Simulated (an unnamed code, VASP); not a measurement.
One calculation of ZnS, two programs

File POSCAR:

```
ZnS
1.0
    3.7813979448      0.0000000028      0.0000000000
   -1.8906989749      3.2747866806      0.0000000000
    0.0000000000      0.0000000000      6.2074428173
Zn S
2 2
Direct
    0.3333333333      0.6666666667      0.5024422975
    0.6666666667      0.3333333333      0.0024422975
    0.6666666667      0.3333333333      0.3765677025
    0.3333333333      0.6666666667      0.8765677025
```

File INCAR.step1:

```
SYSTEM = ZnS
ALGO = Normal
EDIFF = 1E-5
ENCUT = 520
GGA = PE
ISIF = 2
ISMEAR = 0
KPAR = 4
LASPH = .TRUE.
LCHARG = .FALSE.
LREAL = .FALSE.
LWAVE = .TRUE.
NBANDS = 26
NELM = 100
PREC = Accurate
SIGMA = 0.01
```

INCAR.step2

```
SYSTEM = ZnS
ALGO = Normal
EDIFF = 1E-6
ENCUT = 520
GGA = PE
HFSCREEN = 0.2079
ISIF = 2
ISMEAR = 0
ISTART = 1
KPAR = 4
LASPH = .TRUE.
LCHARG = .FALSE.
LHFCALC = .TRUE.
LREAL = .FALSE.
LWAVE = .FALSE.
NBANDS = 26
NELM = 100
PREC = Accurate
PRECFOCK = Normal
SIGMA = 0.01
```

The input KPOINTS:

```
k-points
0
G
  6 6 4
  0 0 0
```

Input for the unnamed code:

```yaml
crystal:
  lattice:
    - [3.7813979448, 2.8e-09, 0.0]
    - [-1.8906989749, 3.2747866806, 0.0]
    - [0.0, 0.0, 6.2074428173]
  atoms:
    - { symbol: Zn, position: [0.3333333333, 0.6666666667, 0.5024422975] }
    - { symbol: Zn, position: [0.6666666667, 0.3333333333, 0.0024422975] }
    - { symbol: S, position: [0.6666666667, 0.3333333333, 0.3765677025] }
    - { symbol: S, position: [0.3333333333, 0.6666666667, 0.8765677025] }
basis:
  ecutwfc: 420
kpoints:
  mp_grid: { grid: [6, 6, 4] }
  band_path:
    path:
      - [0.0, 0.0, 0.0]
      - [0.5, 0.0, 0.0]
      - [0.3333333333, 0.3333333333, 0.0]
      - [0.0, 0.0, 0.5]
      - [0.5, 0.0, 0.5]
      - [0.3333333333, 0.3333333333, 0.5]
    npoints: 1
hamiltonian:
  xc: hse06
scf:
  occupations: { method: fixed }
  n_extra_bands: 5
output:
  eigenvalues: true
```

Alike in both runs: task single point; functional HSE06; k mesh 6 × 6 × 4; no spin polarisation.

|  | VASP | unnamed code |
| --- | --- | --- |
| version | VASP 6.6.1 | unnamed code |
| potentials or method | VASP PAW PBE potentials, release 64 (Zn, S) | scalar-relativistic, plane waves, PAW |
| plane-wave cutoff (eV) | 520 | 420 |
| occupations | gaussian, width 0.01 eV | fixed |
| valence electrons in the cell | 36 | 36 |

The unnamed code gave:

| Quantity | Value |
| --- | --- |
| gap on the k mesh at the Fermi level (eV) | 3.53 |
| least direct gap on the mesh (eV) | 3.53 |

What did VASP give for the same quantities?

gap on the k mesh at the Fermi level (eV): 3.52; least direct gap on the mesh (eV): 3.52.

Time and hardware:

|  | unnamed code | VASP |
| --- | --- | --- |
| wall time | 134 s | not given |
| run on | 2 threads | 4 cores (one MPI rank each) |
| processor | Intel Xeon at 2.7 GHz | Intel Xeon Platinum 8559C (Emerald Rapids) |
| launch command | `dft run input.yaml --threads 2 --pin off --max-ram 5120MiB --backend cpu --events-out ev --progress --plain --runs-dir out` | `mpirun -np 4 vasp_std > vasp.out` |

Each time is that of a single run on a host shared with other jobs, which can slow it. A run may also have computed things that aren't shown. The unnamed code was a development build.
